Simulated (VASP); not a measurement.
# W (Pm-3m) in VASP: further runs

The runs below take W through single point, with LDA.

Everything below comes from runs of VASP 6.6.1. Logs are shortened: lines on timing, memory, paths and dates and some standing lists are left out, and cuts for length are marked.

## 1. The cell of the first run

The structure is cubic, space group Pm-3m (No. 221). The conventional cell has a = 2.087 Å, b = 2.087 Å, c = 2.087 Å, α = 90.00°, β = 90.00°, γ = 90.00°. W (site symmetry m-3m) has 6 W at 2.09 Å within 2.8 Å.

This isn't the form of W at room conditions, which is bcc.

## 2. Single point, LDA (9.09 Å³/atom)

The input, INCAR:

```
SYSTEM = W
PREC = Accurate
ENCUT = 500
EDIFF = 1E-6
ISMEAR = -1
SIGMA = 0.08
LREAL = .FALSE.
LASPH = .TRUE.
NELM = 120
ALGO = Normal
ISIF = 2
LWAVE = .FALSE.
LCHARG = .FALSE.
NBANDS = 13
GGA_COMPAT = .FALSE.
```

The input, KPOINTS:

```
regular mesh
0
G
  15 15 15
  0 0 0
```

The input, POSCAR:

```
W
1.0
    2.0871465868      0.0000000000      0.0000000000
    0.0000000000      2.0871465868      0.0000000000
    0.0000000000      0.0000000000      2.0871465868
W
1
Direct
    0.0000000000      0.0000000000      0.0000000000
```

Potentials or basis: VASP PAW LDA potentials, release 64 (W_sv).

Started as:

```bash
cat potpaw_LDA.64/W_sv/POTCAR > POTCAR
mpirun -np 1 vasp_std > vasp.out
```

OUTCAR:

```text
SYSTEM = W
   PREC = Accurate
   ENCUT = 500
   EDIFF = 1E-6
   ISMEAR = -1
   LREAL = .FALSE.
   LASPH = .TRUE.
   NELM = 120
   ISIF = 2

 ion  position               nearest neighbor table
   1  0.000  0.000  0.000-

  LATTYP: Found a simple cubic cell.
 ALAT       =     2.0871465868

  Lattice vectors:

 A1 = (   2.0871465868,   0.0000000000,   0.0000000000)
 A2 = (   0.0000000000,   2.0871465868,   0.0000000000)
 A3 = (   0.0000000000,   0.0000000000,   2.0871465868)

Analysis of symmetry for initial positions (statically):
=====================================================================
 Subroutine PRICEL returns:
 Original cell was already a primitive cell.

 Routine SETGRP: Setting up the symmetry group for a
 simple cubic supercell.

 Subroutine GETGRP returns: Found 48 space group operations
 (whereof 48 operations were pure point group operations)
 out of a pool of 48 trial point group operations.

The static configuration has the point symmetry O_h .

Analysis of symmetry for dynamics (positions and initial velocities):
=====================================================================
 Subroutine PRICEL returns:
 Original cell was already a primitive cell.

 Routine SETGRP: Setting up the symmetry group for a
 simple cubic supercell.

 Subroutine GETGRP returns: Found 48 space group operations
 (whereof 48 operations were pure point group operations)
 out of a pool of 48 trial point group operations.

The dynamic configuration has the point symmetry O_h .

 Subroutine INISYM returns: Found 48 space group operations
 (whereof 48 operations are pure point group operations),
 and found     1 'primitive' translations

----------------------------------------------------------------------------------------

                                     Primitive cell

  volume of cell :       9.0920

  direct lattice vectors                    reciprocal lattice vectors
     2.087146587  0.000000000  0.000000000     0.479123032  0.000000000  0.000000000
     0.000000000  2.087146587  0.000000000     0.000000000  0.479123032  0.000000000
     0.000000000  0.000000000  2.087146587     0.000000000  0.000000000  0.479123032

  length of vectors
     2.087146587  2.087146587  2.087146587     0.479123032  0.479123032  0.479123032

  position of ions in fractional coordinates (direct lattice)
     0.000000000  0.000000000  0.000000000

  ion indices of the primitive-cell ions
   primitive index   ion index
                 1           1

----------------------------------------------------------------------------------------

 KPOINTS: regular mesh

Automatic generation of k-mesh.
 Grid dimensions read from file:
 generate k-points for:   15   15   15

 Generating k-lattice:

  Cartesian coordinates                     Fractional coordinates (reciprocal lattice)
     0.031941535  0.000000000  0.000000000     0.066666667  0.000000000  0.000000000
     0.000000000  0.031941535  0.000000000     0.000000000  0.066666667  0.000000000
     0.000000000  0.000000000  0.031941535     0.000000000  0.000000000  0.066666667

  Length of vectors
     0.031941535  0.031941535  0.031941535

  Shift w.r.t. Gamma in fractional coordinates (k-lattice)
     0.000000000  0.000000000  0.000000000

 Subroutine IBZKPT returns following result:
 ===========================================

 Found    120 irreducible k-points:

 Following reciprocal coordinates:
            Coordinates               Weight
  0.000000  0.000000  0.000000      1.000000
  0.066667  0.000000  0.000000      6.000000
  0.133333  0.000000  0.000000      6.000000
  0.200000  0.000000  0.000000      6.000000
  0.266667  0.000000  0.000000      6.000000
  0.333333  0.000000  0.000000      6.000000
[... 16 lines left out ...]
  0.266667  0.200000  0.000000     24.000000
  0.333333  0.200000  0.000000     24.000000
 [... further k-points ...]
   k-points           NKPTS =    120   k-points in BZ     NKDIM =    120   number of bands    NBANDS=     13
   number of dos      NEDOS =    301   number of ions     NIONS =      1
   total plane-waves  NPLWV =   4096
   dimension x,y,z NGX =    16 NGY =   16 NGZ =   16
   dimension x,y,z NGXF=    32 NGYF=   32 NGZF=   32
   ions per type =               1
   NGX,Y,Z   is equivalent  to a cutoff of  12.74, 12.74, 12.74 a.u.
   NGXF,Y,Z  is equivalent  to a cutoff of  25.49, 25.49, 25.49 a.u.
 SYSTEM =  W
   PREC   = accura    normal or accurate (medium, high low for compatibility)
   ISTART =      0    job   : 0-new  1-cont  2-samecut
   ICHARG =      2    charge: 1-file 2-atom 10-const
   ISPIN  =      1    spin polarized calculation?
   LNONCOLLINEAR =      F non collinear calculations
   LSORBIT =      F    spin-orbit coupling
   LASPH  =      T    aspherical Exc in radial PAW
   ENCUT  =  500.0 eV  36.75 Ry    6.06 a.u.   3.81  3.81  3.81*2*pi/ulx,y,z
   NELM   =    120;   NELMIN=  2; NELMDL= -5     # of ELM steps
   EDIFF  = 0.1E-05   stopping-criterion for ELM
   LREAL  =      F    real-space projection
   EDIFFG = 0.1E-04   stopping-criterion for IOM
   NSW    =      0    number of steps for IOM
   IBRION =     -1    ionic relax: 0-MD 1-quasi-New 2-CG
   NFREE  =      0    steps in history (QN), initial steepest desc. (CG)
   ISIF   =      2    stress and relaxation
   ISYM   =      2    0-nonsym 1-usesym 2-fastsym
   POTIM  = 0.5000    time-step for ionic-motion
   TEBEG  =    0.0;   TEEND  =   0.0 temperature during run
   PSTRESS=    0.0 pullay stress
   NELECT =      14.0000    total number of electrons
   NUPDOWN=      -1.0000    fix difference up-down
   EMIN   =  10.00;   EMAX   =-10.00  energy-range for DOS
   EFERMI =   0.00;   METHOD = LEGACY
   ISMEAR =    -1;   SIGMA  =   0.08  broadening in eV -4-tet -1-fermi 0-gaus
   EFERMI_NEDOS =   21; number of points for ismear=-14 and -15
   IALGO  =     38    algorithm
   IMIX   =      4    mixing-type and parameters
     AMIX     =   0.40;   BMIX     =  1.00
     AMIX_MAG =   1.60;   BMIX_MAG =  1.00
  volume/ion in A,a.u.               =       9.09        61.36
  Fermi-wavevector in a.u.,A,eV,Ry     =   1.890447  3.572427 48.624374  3.573791
  Thomas-Fermi vector in A             =   2.931812
   LORBIT       =      0    0 simple, 1 ext, 2 COOP (PROOUT), +10 PAW based schemes
   GGA     = CA    functional components
   LHFCALC =     F    Hartree Fock is set to
   AEXX    =    0.0000 exact exchange contribution
   IVDW    =     0    specifies the selected vdW correction
   LEPSILON=     F    determine dielectric tensor
   LRPA    =     F    only Hartree local field effects (RPA)
 non-spin polarized calculation
  energy-cutoff  :      500.00
  volume of cell :        9.09
 maximum number of plane-waves:       251
 NGX is ok and might be reduce to    16

 number of electron      14.0000004 magnetization

 Free energy of the ion-electron system (eV)
  ---------------------------------------------------
  ext. energy  EPLUGINS =         0.00000000
  ---------------------------------------------------
  free energy    TOTEN  =        -3.30993813 eV

  energy without entropy =       -3.30255460  energy(sigma->0) =       -3.30624637

 E-fermi :  21.5877     XC(G=0): -17.0797

 val. band max:       21.5159555043   @ k =   0.4000   0.1333   0.0667
 cond. band min:      21.6353937869   @ k =   0.2667   0.2667   0.1333
 fundamental gap:      0.1194382826
 Fermi energy:        21.5876893767

 k-point     1 :       0.0000    0.0000    0.0000
  band No.  band energies     occupation
      1     -54.2281      2.00000
      2     -14.6393      2.00000
      3     -14.6393      2.00000
      4     -14.6393      2.00000
      5      10.1777      2.00000
      6      11.2827      2.00000
      7      11.2827      2.00000
      8      32.5348      0.00000
      9      32.5348      0.00000
     10      32.5348      0.00000
     11      44.1574      0.00000
     12      44.1574      0.00000
     13      44.1574      0.00000

 k-point     2 :       0.0667    0.0000    0.0000
  band No.  band energies     occupation
      1     -54.1787      2.00000
      2     -15.1170      2.00000
      3     -14.6021      2.00000
      4     -14.6021      2.00000
      5      10.4670      2.00000
      6      11.3681      2.00000
      7      11.9045      2.00000
      8      31.6826      0.00000
      9      31.6826      0.00000
     10      32.5881      0.00000
     11      42.8911      0.00000
     12      44.9599      0.00000
     13      44.9599      0.00000

 k-point     3 :       0.1333    0.0000    0.0000
  band No.  band energies     occupation
      1     -54.0374      2.00000
      2     -16.3586      2.00000
      3     -14.4955      2.00000
      4     -14.4955      2.00000
      5      10.9831      2.00000
      6      11.6161      2.00000
      7      13.8937      2.00000
      8      29.7495      0.00000
      9      29.7495      0.00000
     10      32.7409      0.00000
     11      40.3508      0.00000
     12      46.6617      0.00000
     13      46.6617      0.00000
[... 305 lines left out ...]
 k-point    23 :       0.2667    0.2000    0.0000
  band No.  band energies     occupation
      1     -53.1771      2.00000
      2     -19.1897      2.00000
      3     -17.3372      2.00000
      4     -13.8527      2.00000
      5      13.2871      2.00000
      6      15.9733      2.00000
      7      19.7768      2.00000
      8      23.8816      0.00000
      9      26.0872      0.00000
     10      28.7402      0.00000
     11      38.4302      0.00000
     12      42.5597      0.00000
     13      46.5628      0.00000

 k-point    24 :       0.3333    0.2000    0.0000
  band No.  band energies     occupation
      1     -52.9331      2.00000
      2     -20.5681      2.00000
      3     -17.0986      2.00000
      4     -13.6703      2.00000
      5      13.8753      2.00000
      6      15.3028      2.00000
      7      20.2110      2.00000
      8      24.5344      0.00000
      9      26.1675      0.00000
     10      29.0535      0.00000
     11      37.5285      0.00000
     12      43.5776      0.00000
     13      45.0515      0.00000

 [... further k-points ...]
[... 5 lines left out ...]
  --------------------------------------------------------------------------------------
  -------------------------------------------------------------------------------------
  Total       35.9095139     35.9095139     35.9095139      0.0000000      0.0000000      0.0000000
  in kB     6327.9239730   6327.9239730   6327.9239730      0.0000000      0.0000000      0.0000000
  external PRESSURE =    6327.9239730 kB  Pullay stress =       0.0000000 kB

 VOLUME and BASIS-vectors are now :
 -----------------------------------------------------------------------------
  energy-cutoff  :      500.00
  volume of cell :        9.09
      direct lattice vectors                 reciprocal lattice vectors
     2.087146587  0.000000000  0.000000000     0.479123032  0.000000000  0.000000000
     0.000000000  2.087146587  0.000000000     0.000000000  0.479123032  0.000000000
     0.000000000  0.000000000  2.087146587     0.000000000  0.000000000  0.479123032

 POSITION                                       TOTAL-FORCE (eV/Angst)
 -----------------------------------------------------------------------------------
      0.00000      0.00000      0.00000         0.000000      0.000000      0.000000
 -----------------------------------------------------------------------------------
    total drift:                               -0.000000     -0.000000      0.000000

  FREE ENERGIE OF THE ION-ELECTRON SYSTEM (eV)
  ---------------------------------------------------
  free  energy   TOTEN  =        -3.3099381310 eV

  energy  without entropy=       -3.3025546008  energy(sigma->0) =       -3.30624637
```

Wall time 5.9 s (1 thread of Intel Xeon 8481C, shared host); peak memory 0.12 GiB.

The run converged, but its numbers aren't listed here, since they failed a check.

Caveat: atoms lie so close that the PAW spheres overlap strongly, which falsifies energies and pressures; the cell stands under pressure; spin-orbit coupling is left out, which moves the levels of the heavy elements.

(Continued in part 2 of 2.)
